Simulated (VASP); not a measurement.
Wanted: the native input for a VASP 6.6.1 run.

```
Task                   : single point
Functional             : PBE
Dispersion             : D3(BJ)
Potentials or basis    : VASP PAW PBE potentials, release 64 (Pt)
Cutoff                 : 400 eV
k mesh                 : 15 × 15 × 1
Occupations            : methfessel-paxton, width 0.1 eV
Spin                   : no spin polarisation
Dipole correction      : yes
Further INCAR settings : ALGO = Normal; EDIFF = 1e-06; NBANDS = 22; NELMDL = -8
```

The structure of Pt lies in POSCAR:

```
Pt
1.0
    2.8939869520      0.0000000000      0.0000000000
   -1.4469934760      2.5062662187      0.0000000000
    0.0000000000      0.0000000000     36.4360328561
Pt
3
Direct
    0.0000000000      0.0000000000      0.3018989483
    0.6666666667      0.3333333333      0.3613261377
    0.3333333333      0.6666666667      0.4217539539
```

These files were run (other wordings do the same):

INCAR

```
PREC = Accurate
ENCUT = 400
EDIFF = 1E-6
ISMEAR = 1
SIGMA = 0.1
LREAL = F
LASPH = T
NELM = 120
ALGO = Normal
ISIF = 2
LWAVE = F
LCHARG = F
LDIPOL = T
IDIPOL = 3
DIPOL = 0.5 0.5 0.362
GGA = PE
IVDW = 12
NBANDS = 22
GGA_COMPAT = F
NELMDL = -8
```

KPOINTS

```
Automatic mesh
0
Gamma
  15 15 1
```

Potentials or basis: VASP PAW PBE potentials, release 64 (Pt).

Run with:

```sh
$ cat potpaw_PBE.64/Pt/POTCAR > POTCAR
$ mpirun -np 1 vasp_std > vasp.out
```

It gave:

```yaml
Largest_force: 0.206 eV/Å
Band_gap_on_the_k_mesh: zero (bands 15 and 16 overlap by 1.11 eV)
Dispersion_energy_per_atom: -0.481 eV
```

Caveat: spin-orbit coupling is left out, which moves the levels of the heavy elements.

Wall time 3.7 min on 1 thread of Intel(R) Xeon(R) Processor (Emerald Rapids), with other jobs on the host, peak memory 0.33 GiB.
